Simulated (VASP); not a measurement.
# Na3Ga (Fm-3m) in VASP: notebook, part 2 of 2

VASP 6.6.1. Earlier steps stand in the parts before.

### 3 Single point, LDA

This run uses another cell than the first one, of 24.72 Å³/atom.

Input file INCAR:

```
  ALGO = Normal
  EDIFF = 1E-6
  ENCUT = 500
  GGA_COMPAT = False
  ISIF = 2
  ISMEAR = -1
  LASPH = True
  LCHARG = False
  LREAL = False
  LWAVE = False
  NBANDS = 25
  NELM = 120
  PREC = Accurate
  SIGMA = 0.1
```

Input file KPOINTS:

```
k-points
0
Gamma
  5 5 5
```

Input file POSCAR:

```
Na3Ga
1.0
    0.0000000000      3.6700212545      3.6700212545
    3.6700212545      0.0000000000      3.6700212545
    3.6700212545      3.6700212545      0.0000000000
Na Ga
3 1
Direct
    0.2500000000      0.2500000000      0.2500000000
    0.7500000000      0.7500000000      0.7500000000
    0.5000000000      0.5000000000      0.5000000000
    0.0000000000      0.0000000000      0.0000000000
```

Potentials or basis: VASP PAW LDA potentials, release 64 (Na_pv, Ga_d).

Started as:

```sh
$ cat potpaw_LDA.64/Na_pv/POTCAR potpaw_LDA.64/Ga_d/POTCAR > POTCAR
$ mpirun -np 1 vasp_std > vasp.out
```

OUTCAR:

```text
EDIFF = 1E-6
   ENCUT = 500
   ISIF = 2
   ISMEAR = -1
   LASPH = True
   LREAL = False
   NELM = 120
   PREC = Accurate

 ion  position               nearest neighbor table
   1  0.250  0.250  0.250-
   2  0.750  0.750  0.750-
   3  0.500  0.500  0.500-
   4  0.000  0.000  0.000-

  LATTYP: Found a face centered cubic cell.
 ALAT       =     7.3400425090

  Lattice vectors:

 A1 = (   0.0000000000,   3.6700212545,   3.6700212545)
 A2 = (   3.6700212545,   0.0000000000,   3.6700212545)
 A3 = (   3.6700212545,   3.6700212545,   0.0000000000)

Analysis of symmetry for initial positions (statically):
=====================================================================
 Subroutine PRICEL returns:
 Original cell was already a primitive cell.

 Routine SETGRP: Setting up the symmetry group for a
 face centered cubic supercell.

 Subroutine GETGRP returns: Found 48 space group operations
 (whereof 48 operations were pure point group operations)
 out of a pool of 48 trial point group operations.

The static configuration has the point symmetry O_h .

Analysis of symmetry for dynamics (positions and initial velocities):
=====================================================================
 Subroutine PRICEL returns:
 Original cell was already a primitive cell.

 Routine SETGRP: Setting up the symmetry group for a
 face centered cubic supercell.

 Subroutine GETGRP returns: Found 48 space group operations
 (whereof 48 operations were pure point group operations)
 out of a pool of 48 trial point group operations.

The dynamic configuration has the point symmetry O_h .

 Subroutine INISYM returns: Found 48 space group operations
 (whereof 48 operations are pure point group operations),
 and found     1 'primitive' translations

----------------------------------------------------------------------------------------

                                     Primitive cell

[... 96 lines left out ...]
   IALGO  =     38    algorithm
   IMIX   =      4    mixing-type and parameters
     AMIX     =   0.40;   BMIX     =  1.00
     AMIX_MAG =   1.60;   BMIX_MAG =  1.00
  volume/ion in A,a.u.               =      24.72       166.79
  Fermi-wavevector in a.u.,A,eV,Ry     =   1.146980  2.167478 17.899327  1.315563
  Thomas-Fermi vector in A             =   2.283662
   LORBIT       =      0    0 simple, 1 ext, 2 COOP (PROOUT), +10 PAW based schemes
   GGA     = CA    functional components
   LHFCALC =     F    Hartree Fock is set to
   AEXX    =    0.0000 exact exchange contribution
   IVDW    =     0    specifies the selected vdW correction
   LEPSILON=     F    determine dielectric tensor
   LRPA    =     F    only Hartree local field effects (RPA)
 non-spin polarized calculation
  energy-cutoff  :      500.00
  volume of cell :       98.86
 maximum number of plane-waves:      2565
 NGX is ok and might be reduce to    40

 number of electron      33.9999989 magnetization

 Free energy of the ion-electron system (eV)
  ---------------------------------------------------
  ext. energy  EPLUGINS =         0.00000000
  ---------------------------------------------------
  free energy    TOTEN  =        -7.87592618 eV

  energy without entropy =       -7.80779639  energy(sigma->0) =       -7.84186129

 E-fermi :   1.5957     XC(G=0):  -8.4696

 val. band max:        1.5245830151   @ k =   0.4000   0.2000   0.0000
 cond. band min:       1.5973813941   @ k =  -0.4000   0.4000   0.0000
 fundamental gap:      0.0727983790
 Fermi energy:         1.5956589426

 k-point     1 :       0.0000    0.0000    0.0000
  band No.  band energies     occupation
      1     -23.1215      2.00000
      2     -23.1215      2.00000
      3     -23.1215      2.00000
      4     -22.6607      2.00000
      5     -22.6607      2.00000
      6     -22.6607      2.00000
[... 269 lines left out ...]
     24       8.2537      0.00000
     25      10.1406      0.00000

------------------------ aborting loop because EDIFF is reached ----------------------------------------

  FORCE on cell =-STRESS in cart. coord.  units (eV):
  Direction    XX          YY          ZZ          XY          YZ          ZX
  --------------------------------------------------------------------------------------
  -------------------------------------------------------------------------------------
  Total        0.0099029      0.0099029      0.0099029      0.0000000      0.0000000      0.0000000
  in kB        0.1604856      0.1604856      0.1604856      0.0000000      0.0000000      0.0000000
  external PRESSURE =       0.1604856 kB  Pullay stress =       0.0000000 kB

 VOLUME and BASIS-vectors are now :
 -----------------------------------------------------------------------------
  energy-cutoff  :      500.00
  volume of cell :       98.86
      direct lattice vectors                 reciprocal lattice vectors
     0.000000000  3.670021254  3.670021254    -0.136238993  0.136238993  0.136238993
     3.670021254  0.000000000  3.670021254     0.136238993 -0.136238993  0.136238993
     3.670021254  3.670021254  0.000000000     0.136238993  0.136238993 -0.136238993

 POSITION                                       TOTAL-FORCE (eV/Angst)
 -----------------------------------------------------------------------------------
      1.83501      1.83501      1.83501        -0.000000     -0.000000     -0.000000
      5.50503      5.50503      5.50503         0.000000      0.000000      0.000000
      3.67002      3.67002      3.67002        -0.000000      0.000000     -0.000000
      0.00000      0.00000      0.00000        -0.000000      0.000000     -0.000000
 -----------------------------------------------------------------------------------
    total drift:                               -0.000000      0.000000      0.000000

  FREE ENERGIE OF THE ION-ELECTRON SYSTEM (eV)
  ---------------------------------------------------
  free  energy   TOTEN  =        -7.8759261800 eV

  energy  without entropy=       -7.8077963938  energy(sigma->0) =       -7.84186129
```

OSZICAR:

```text
N       E                     dE             d eps       ncg     rms          rms(c)
DAV:   1     0.268822052385E+03    0.26882E+03   -0.18120E+04   501   0.172E+03
DAV:   2     0.138578127236E+02   -0.25496E+03   -0.25035E+03   516   0.424E+02
DAV:   3    -0.754090755081E+01   -0.21399E+02   -0.21316E+02   633   0.127E+02
DAV:   4    -0.796162838556E+01   -0.42072E+00   -0.42051E+00   564   0.190E+01
DAV:   5    -0.797218469212E+01   -0.10556E-01   -0.10555E-01   613   0.311E+00    0.114E+00
DAV:   6    -0.790468582023E+01    0.67499E-01   -0.51077E-02   634   0.318E+00    0.634E-01
DAV:   7    -0.787646860838E+01    0.28217E-01   -0.64731E-02   643   0.199E+00    0.169E-01
DAV:   8    -0.787601444200E+01    0.45417E-03   -0.60764E-03   546   0.812E-01    0.623E-02
DAV:   9    -0.787593088329E+01    0.83559E-04   -0.33737E-04   755   0.140E-01    0.111E-02
DAV:  10    -0.787592618488E+01    0.46984E-05   -0.20447E-05   585   0.571E-02    0.407E-03
DAV:  11    -0.787592617997E+01    0.49131E-08   -0.36501E-06   512   0.244E-02
   1 F= -.78759262E+01 E0= -.78418613E+01  d E =-.681298E-01
```

stdout:

```text
POSCAR found type information on POSCAR NaGa
 POSCAR found :  2 types and       4 ions
 scaLAPACK will be used
 LDA part: xc-table for (Slater(with rela. corr.)+CA(PZ))
 , standard interpolation
 POSCAR, INCAR and KPOINTS ok, starting setup
 FFT: planning ... GRIDC
 FFT: planning ... GRID_SOFT
 FFT: planning ... GRID
 WAVECAR not read
 entering main loop
```

Wall time 16 s (1 thread of Intel Xeon 8481C, shared host); peak memory 0.19 GiB.

What came out:

| Quantity | Value |
| --- | --- |
| Free energy | -7.8759 eV |
| Pressure | 0.0 GPa |
| Band gap on the k mesh | zero (bands 17 and 18 overlap by 1.61 eV) |

Levels at points of the mesh, in eV from the Fermi level:
```tsv
k point	band 13	band 14	band 15	band 16	band 17	band 18	band 19	band 20	band 21	band 22
(0.00, 0.00, 0.00)	-14.71	-14.71	-6.45	1.09	1.19	1.19	1.19	3.85	3.85	3.85
```

### 4 Single point, LDA

This run uses another cell than the first one, of 19.89 Å³/atom.

Input file INCAR:

```
PREC = Accurate ; ENCUT = 500
EDIFF = 1E-6 ; ISMEAR = -1
SIGMA = 0.1 ; LREAL = False
LASPH = True ; NELM = 120
ALGO = Normal ; ISIF = 2
LWAVE = False ; LCHARG = False
GGA = CA ; NBANDS = 25
GGA_COMPAT = False
```

Input file KPOINTS:

```
regular mesh
0
Gamma
  5 5 5
```

Input file POSCAR:

```
Na3Ga
1.0
    0.0000000000      3.4135219150      3.4135219150
    3.4135219150      0.0000000000      3.4135219150
    3.4135219150      3.4135219150      0.0000000000
Na Ga
3 1
Direct
    0.2500000000      0.2500000000      0.2500000000
    0.7500000000      0.7500000000      0.7500000000
    0.5000000000      0.5000000000      0.5000000000
    0.0000000000      0.0000000000      0.0000000000
```

Started as:

```sh
$ cat potpaw_LDA.64/Na_pv/POTCAR potpaw_LDA.64/Ga_d/POTCAR > POTCAR
$ mpirun -np 1 vasp_std > vasp.out
```

Run time: 15 s. Hardware: 1 thread of Intel Xeon 8481C, shared host; peak memory 0.17 GiB.

The run converged. Its results:

```yaml
Free_energy: -7.5740 eV
Pressure: 6.0 GPa
Band_gap_on_the_k_mesh: zero (bands 17 and 18 overlap by 1.80 eV)
```

Levels at points of the mesh, in eV from the Fermi level:
| k point | band 13 | band 14 | band 15 | band 16 | band 17 | band 18 | band 19 | band 20 | band 21 | band 22 |
| --- | --- | --- | --- | --- | --- | --- | --- | --- | --- | --- |
| (0.00, 0.00, 0.00) | -14.63 | -14.63 | -7.04 | 1.33 | 1.33 | 1.33 | 2.28 | 4.36 | 4.36 | 4.36 |

Caveat: the cell stands under pressure.

### 5 The runs side by side

```csv
cell,gap on the mesh (eV),pressure (GPa)
"a = 5.030 Å, angles 60.0°, 4 atoms",none,2.0
"a = 5.190 Å, angles 60.0°, 4 atoms",none,0.0
"a = 4.827 Å, angles 60.0°, 4 atoms",none,6.0
```

Alike in all rows: task single point; level LDA; potentials or basis VASP PAW LDA potentials, release 64 (Na_pv, Ga_d); no spin polarisation; k mesh 5 × 5 × 5; cutoff (eV) 500; smearing fermi-dirac 0.1 eV.

Caveats: the cell stands under pressure (at least some runs).

Total energies depend on the potentials used, so only differences within one code and one set of settings carry meaning.

The gap in the log of VASP goes by the Fermi energy; the results here count the filled bands.